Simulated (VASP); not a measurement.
# ZrMo2C3 (P6/mmm) in VASP: single point with PBE

Aim: the single point of ZrMo2C3 with PBE.

All numbers are computed with VASP 6.6.1; they aren't measurements. Logs are shortened: lines on timing, memory, paths and dates and some standing lists are left out, and cuts for length are marked.

## Step 1: The cell of the first run

Symmetry: P6/mmm, No. 191, hexagonal system. The conventional cell has a = 5.428 Å, b = 5.428 Å, c = 2.870 Å, α = 90.00°, β = 90.00°, γ = 120.00°. Zr (site symmetry 6/mmm) has 2 Zr at 2.87 Å and 12 C at 3.07 Å and 6 Mo at 3.13 Å within 3.8 Å. Mo (site symmetry -6m2) has 6 C at 2.12 Å and 2 Mo at 2.87 Å within 2.9 Å. Within 2.9 Å of C (site symmetry mmm) lie 4 Mo at 2.12 Å and 6 C at 2.71 to 2.87 Å.

The cell was generated, and may not be a known phase.

## Step 2: Single point, PBE

File INCAR:

```
SYSTEM = ZrMo2C3
PREC = Accurate
ENCUT = 600
EDIFF = 1E-6
ISMEAR = 0
SIGMA = 0.2
LREAL = .FALSE.
LASPH = .TRUE.
NELM = 120
ALGO = Normal
ISIF = 2
LWAVE = .FALSE.
LCHARG = .FALSE.
GGA = PE
NBANDS = 35
GGA_COMPAT = .FALSE.
```

File KPOINTS:

```
Automatic mesh
0
G
  3 3 5
  0 0 0
```

File POSCAR:

```
ZrMo2C3
1.0
    5.4276572981      0.0000000027      0.0000000000
   -2.7138286514      4.7004891018      0.0000000000
    0.0000000000      0.0000000000      2.8701048784
Zr Mo C
1 2 3
Direct
    0.0000000000      0.0000000000      0.0000000000
    0.3333333333      0.6666666667      0.0000000000
    0.6666666667      0.3333333333      0.0000000000
    0.5000000000      0.0000000000      0.5000000000
    0.5000000000      0.5000000000      0.5000000000
    0.0000000000      0.5000000000      0.5000000000
```

Potentials or basis: VASP PAW PBE potentials, release 64 (Zr_sv, Mo_sv, C).

The run is started by

```bash
$ cat potpaw_PBE.64/Zr_sv/POTCAR potpaw_PBE.64/Mo_sv/POTCAR potpaw_PBE.64/C/POTCAR > POTCAR
$ mpirun -np 1 vasp_std > vasp.out
```

OUTCAR:

```text
SYSTEM = ZrMo2C3
   PREC = Accurate
   ENCUT = 600
   EDIFF = 1E-6
   ISMEAR = 0
   LREAL = .FALSE.
   LASPH = .TRUE.
   NELM = 120
   ISIF = 2
   GGA = PE

 ion  position               nearest neighbor table
   1  0.000  0.000  0.000-   2 3.13   3 3.13   2 3.13   3 3.13   3 3.13   2 3.13
   2  0.333  0.667  0.000-   4 2.12   4 2.12   6 2.12   6 2.12   5 2.12   5 2.12   3 3.13   3 3.13
                             1 3.13   1 3.13   1 3.13   3 3.13
   3  0.667  0.333  0.000-   4 2.12   4 2.12   6 2.12   6 2.12   5 2.12   5 2.12   2 3.13   2 3.13
                             1 3.13   1 3.13   1 3.13   2 3.13
   4  0.500  0.000  0.500-   2 2.12   3 2.12   2 2.12   3 2.12
   5  0.500  0.500  0.500-   2 2.12   3 2.12   2 2.12   3 2.12
   6  0.000  0.500  0.500-   2 2.12   3 2.12   2 2.12   3 2.12

  LATTYP: Found a hexagonal cell.
 ALAT       =     5.4276572981
 C/A-ratio  =     0.5287925749

  Lattice vectors:

 A1 = (   5.4276572981,   0.0000000027,   0.0000000000)
 A2 = (  -2.7138286514,   4.7004891018,   0.0000000000)
 A3 = (   0.0000000000,   0.0000000000,   2.8701048784)

Analysis of symmetry for initial positions (statically):
=====================================================================
 Subroutine PRICEL returns:
 Original cell was already a primitive cell.

 Routine SETGRP: Setting up the symmetry group for a
 hexagonal supercell.

 Subroutine GETGRP returns: Found 24 space group operations
 (whereof 24 operations were pure point group operations)
 out of a pool of 24 trial point group operations.

The static configuration has the point symmetry D_6h.

Analysis of symmetry for dynamics (positions and initial velocities):
=====================================================================
 Subroutine PRICEL returns:
 Original cell was already a primitive cell.

 Routine SETGRP: Setting up the symmetry group for a
 hexagonal supercell.

 Subroutine GETGRP returns: Found 24 space group operations
 (whereof 24 operations were pure point group operations)
 out of a pool of 24 trial point group operations.

The dynamic configuration has the point symmetry D_6h.

 Subroutine INISYM returns: Found 24 space group operations
 (whereof 24 operations are pure point group operations),
 and found     1 'primitive' translations

----------------------------------------------------------------------------------------

                                     Primitive cell

  volume of cell :      73.2240

  direct lattice vectors                    reciprocal lattice vectors
     5.427657298  0.000000003  0.000000000     0.184241551  0.106371909  0.000000000
    -2.713828651  4.700489102  0.000000000    -0.000000000  0.212743818  0.000000000
     0.000000000  0.000000000  2.870104878     0.000000000  0.000000000  0.348419323

  length of vectors
     5.427657298  5.427657298  2.870104878     0.212743818  0.212743818  0.348419323

  position of ions in fractional coordinates (direct lattice)
     0.000000000  0.000000000  0.000000000
     0.333333333  0.666666667  0.000000000
     0.666666667  0.333333333  0.000000000
     0.500000000  0.000000000  0.500000000
     0.500000000  0.500000000  0.500000000
     0.000000000  0.500000000  0.500000000

  ion indices of the primitive-cell ions
   primitive index   ion index
                 1           1
                 2           2
                 3           3
                 4           4
                 5           5
                 6           6

----------------------------------------------------------------------------------------

 KPOINTS: Automatic mesh

Automatic generation of k-mesh.
 Grid dimensions read from file:
 generate k-points for:    3    3    5

 Generating k-lattice:

  Cartesian coordinates                     Fractional coordinates (reciprocal lattice)
     0.061413850  0.035457303  0.000000000     0.333333333  0.000000000  0.000000000
    -0.000000000  0.070914606  0.000000000    -0.000000000  0.333333333  0.000000000
     0.000000000  0.000000000  0.069683865     0.000000000  0.000000000  0.200000000

  Length of vectors
     0.070914606  0.070914606  0.069683865

  Shift w.r.t. Gamma in fractional coordinates (k-lattice)
     0.000000000  0.000000000  0.000000000

 Subroutine IBZKPT returns following result:
 ===========================================

 Found      9 irreducible k-points:

 Following reciprocal coordinates:
            Coordinates               Weight
  0.000000  0.000000  0.000000      1.000000
  0.333333 -0.000000  0.000000      6.000000
  0.333333  0.333333  0.000000      2.000000
  0.000000  0.000000  0.200000      2.000000
  0.333333 -0.000000  0.200000     12.000000
  0.333333  0.333333  0.200000      4.000000
  0.000000  0.000000  0.400000      2.000000
  0.333333 -0.000000  0.400000     12.000000
  0.333333  0.333333  0.400000      4.000000
   k-points           NKPTS =      9   k-points in BZ     NKDIM =      9   number of bands    NBANDS=     35
   number of dos      NEDOS =    301   number of ions     NIONS =      6
   total plane-waves  NPLWV =  55296
   dimension x,y,z NGX =    48 NGY =   48 NGZ =   24
   dimension x,y,z NGXF=    96 NGYF=   96 NGZF=   48
   ions per type =               1   2   3
   NGX,Y,Z   is equivalent  to a cutoff of  14.70, 14.70, 13.90 a.u.
   NGXF,Y,Z  is equivalent  to a cutoff of  29.40, 29.40, 27.80 a.u.
 SYSTEM =  ZrMo2C3
   PREC   = accura    normal or accurate (medium, high low for compatibility)
   ISTART =      0    job   : 0-new  1-cont  2-samecut
   ICHARG =      2    charge: 1-file 2-atom 10-const
   ISPIN  =      1    spin polarized calculation?
   LNONCOLLINEAR =      F non collinear calculations
   LSORBIT =      F    spin-orbit coupling
   LASPH  =      T    aspherical Exc in radial PAW
   ENCUT  =  600.0 eV  44.10 Ry    6.64 a.u.  10.84 10.84  5.73*2*pi/ulx,y,z
   NELM   =    120;   NELMIN=  2; NELMDL= -5     # of ELM steps
   EDIFF  = 0.1E-05   stopping-criterion for ELM
   LREAL  =      F    real-space projection
   EDIFFG = 0.1E-04   stopping-criterion for IOM
   NSW    =      0    number of steps for IOM
   IBRION =     -1    ionic relax: 0-MD 1-quasi-New 2-CG
   NFREE  =      0    steps in history (QN), initial steepest desc. (CG)
   ISIF   =      2    stress and relaxation
   ISYM   =      2    0-nonsym 1-usesym 2-fastsym
   POTIM  = 0.5000    time-step for ionic-motion
   TEBEG  =    0.0;   TEEND  =   0.0 temperature during run
   PSTRESS=    0.0 pullay stress
   NELECT =      52.0000    total number of electrons
   NUPDOWN=      -1.0000    fix difference up-down
   EMIN   =  10.00;   EMAX   =-10.00  energy-range for DOS
   EFERMI =   0.00;   METHOD = LEGACY
   ISMEAR =     0;   SIGMA  =   0.20  broadening in eV -4-tet -1-fermi 0-gaus
   EFERMI_NEDOS =   21; number of points for ismear=-14 and -15
   IALGO  =     38    algorithm
   IMIX   =      4    mixing-type and parameters
     AMIX     =   0.40;   BMIX     =  1.00
     AMIX_MAG =   1.60;   BMIX_MAG =  1.00
  volume/ion in A,a.u.               =      12.20        82.36
  Fermi-wavevector in a.u.,A,eV,Ry     =   1.460578  2.760093 29.025162  2.133289
  Thomas-Fermi vector in A             =   2.577011
   LORBIT       =      0    0 simple, 1 ext, 2 COOP (PROOUT), +10 PAW based schemes
   GGA     = PE    functional components
   LHFCALC =     F    Hartree Fock is set to
   AEXX    =    0.0000 exact exchange contribution
   IVDW    =     0    specifies the selected vdW correction
   LEPSILON=     F    determine dielectric tensor
   LRPA    =     F    only Hartree local field effects (RPA)
 non-spin polarized calculation
 Gauss-broadening in eV      SIGMA  =   0.20
  energy-cutoff  :      600.00
  volume of cell :       73.22
 maximum number of plane-waves:      2471
 NGX is ok and might be reduce to    48

 number of electron      52.0000002 magnetization

 Free energy of the ion-electron system (eV)
  ---------------------------------------------------
  ext. energy  EPLUGINS =         0.00000000
  ---------------------------------------------------
  free energy    TOTEN  =       -55.00707437 eV

  energy without entropy =      -54.92198563  energy(sigma->0) =      -54.96453000

 E-fermi :  10.7771     XC(G=0): -12.5252

 val. band max:       10.6845209469   @ k =   0.0000   0.0000   0.0000
 cond. band min:      10.7833885436   @ k =   0.3333  -0.0000   0.2000
 fundamental gap:      0.0988675967
 Fermi energy:        10.7771160244

 k-point     1 :       0.0000    0.0000    0.0000
  band No.  band energies     occupation
      1     -50.9431      2.00000
      2     -50.9062      2.00000
      3     -38.4011      2.00000
      4     -25.1760      2.00000
      5     -25.1760      2.00000
      6     -24.9472      2.00000
[... 27 lines left out ...]
     34      13.7924      0.00000
     35      14.6320      0.00000

 k-point     2 :       0.3333   -0.0000    0.0000
  band No.  band energies     occupation
      1     -50.9353      2.00000
      2     -50.9140      2.00000
      3     -38.4014      2.00000
      4     -25.1906      2.00000
      5     -25.1362      2.00000
      6     -24.9857      2.00000
[... 27 lines left out ...]
     34      14.5908      0.00000
     35      14.9253      0.00000

 k-point     3 :       0.3333    0.3333    0.0000
  band No.  band energies     occupation
      1     -50.9246      2.00000
      2     -50.9246      2.00000
      3     -38.4015      2.00000
      4     -25.1986      2.00000
      5     -25.0632      2.00000
      6     -25.0632      2.00000
[... 27 lines left out ...]
     34      14.4046      0.00000
     35      14.5175      0.00000

 k-point     4 :       0.0000    0.0000    0.2000
  band No.  band energies     occupation
      1     -50.9185      2.00000
      2     -50.8818      2.00000
      3     -38.3472      2.00000
      4     -25.1400      2.00000
      5     -25.1400      2.00000
      6     -25.1393      2.00000
[... 27 lines left out ...]
     34      14.1146      0.00000
     35      14.1163      0.00000

 k-point     5 :       0.3333   -0.0000    0.2000
  band No.  band energies     occupation
      1     -50.9108      2.00000
      2     -50.8895      2.00000
      3     -38.3475      2.00000
      4     -25.1538      2.00000
      5     -25.1247      2.00000
      6     -25.1016      2.00000
[... 27 lines left out ...]
     34      14.0667      0.00000
     35      14.3909      0.00000

 k-point     6 :       0.3333    0.3333    0.2000
  band No.  band energies     occupation
      1     -50.9002      2.00000
      2     -50.9002      2.00000
      3     -38.3477      2.00000
      4     -25.1614      2.00000
      5     -25.1049      2.00000
      6     -25.1049      2.00000
[... 27 lines left out ...]
     34      14.6082      0.00000
     35      14.6082      0.00000

 k-point     7 :       0.0000    0.0000    0.4000
  band No.  band energies     occupation
      1     -50.8785      2.00000
      2     -50.8419      2.00000
      3     -38.2585      2.00000
      4     -25.5411      2.00000
      5     -25.4610      2.00000
      6     -25.0811      2.00000
[... 27 lines left out ...]
     34      14.6023      0.00000
     35      14.6023      0.00000

 k-point     8 :       0.3333   -0.0000    0.4000
  band No.  band energies     occupation
      1     -50.8708      2.00000
      2     -50.8497      2.00000
      3     -38.2588      2.00000
      4     -25.5241      2.00000
      5     -25.4780      2.00000
      6     -25.0935      2.00000
[... 27 lines left out ...]
     34      14.2398      0.00000
     35      15.0815      0.00000

 k-point     9 :       0.3333    0.3333    0.4000
  band No.  band energies     occupation
      1     -50.8602      2.00000
      2     -50.8602      2.00000
      3     -38.2589      2.00000
      4     -25.5011      2.00000
      5     -25.5011      2.00000
      6     -25.1004      2.00000
[... 27 lines left out ...]
     34      14.0867      0.00000
     35      14.7809      0.00000

------------------------ aborting loop because EDIFF is reached ----------------------------------------

  FORCE on cell =-STRESS in cart. coord.  units (eV):
  Direction    XX          YY          ZZ          XY          YZ          ZX
  --------------------------------------------------------------------------------------
  -------------------------------------------------------------------------------------
  Total       -0.1127312     -0.1127312     -0.0234075      0.0000000      0.0000000      0.0000000
  in kB       -2.4666155     -2.4666155     -0.5121687      0.0000000      0.0000000      0.0000000
  external PRESSURE =      -1.8151333 kB  Pullay stress =       0.0000000 kB

 VOLUME and BASIS-vectors are now :
 -----------------------------------------------------------------------------
  energy-cutoff  :      600.00
  volume of cell :       73.22
      direct lattice vectors                 reciprocal lattice vectors
     5.427657298  0.000000003  0.000000000     0.184241551  0.106371909  0.000000000
    -2.713828651  4.700489102  0.000000000    -0.000000000  0.212743818  0.000000000
     0.000000000  0.000000000  2.870104878     0.000000000  0.000000000  0.348419323

 POSITION                                       TOTAL-FORCE (eV/Angst)
 -----------------------------------------------------------------------------------
      0.00000      0.00000      0.00000         0.000000      0.000000      0.000000
     -0.00000      3.13366      0.00000         0.000000      0.000000      0.000000
      2.71383      1.56683      0.00000        -0.000000     -0.000000     -0.000000
      2.71383      0.00000      1.43505         0.000000      0.000000      0.000000
      1.35691      2.35024      1.43505         0.000000      0.000000      0.000000
     -1.35691      2.35024      1.43505         0.000000      0.000000      0.000000
 -----------------------------------------------------------------------------------
    total drift:                               -0.000000      0.000000      0.000000

  FREE ENERGIE OF THE ION-ELECTRON SYSTEM (eV)
  ---------------------------------------------------
  free  energy   TOTEN  =       -55.0070743688 eV

  energy  without entropy=      -54.9219856321  energy(sigma->0) =      -54.96453000
```

Wall time 47 s (1 thread of Intel Xeon 8481C, shared host); peak memory 0.23 GiB.

What came out:

- Free energy: -55.0071 eV
- Pressure: -0.2 GPa
- Band gap on the k mesh: zero (bands 26 and 27 overlap by 0.93 eV)

Stress tensor (GPa, compression positive):
```
-0.25  0.00  0.00
 0.00 -0.25  0.00
 0.00  0.00 -0.05
```

Levels at points of the mesh, in eV from the Fermi level:
| k point | band 22 | band 23 | band 24 | band 25 | band 26 | band 27 | band 28 | band 29 | band 30 | band 31 |
| --- | --- | --- | --- | --- | --- | --- | --- | --- | --- | --- |
| (0.00, 0.00, 0.00) | -1.90 | -1.16 | -1.16 | -1.15 | -1.15 | -0.09 | 0.14 | 0.14 | 0.21 | 1.43 |

Caveat: the k points lie up to 0.45 Å⁻¹ apart, too coarse for converged energies and pressures of a metal.

The gap in the log of VASP goes by the Fermi energy; the results here count the filled bands.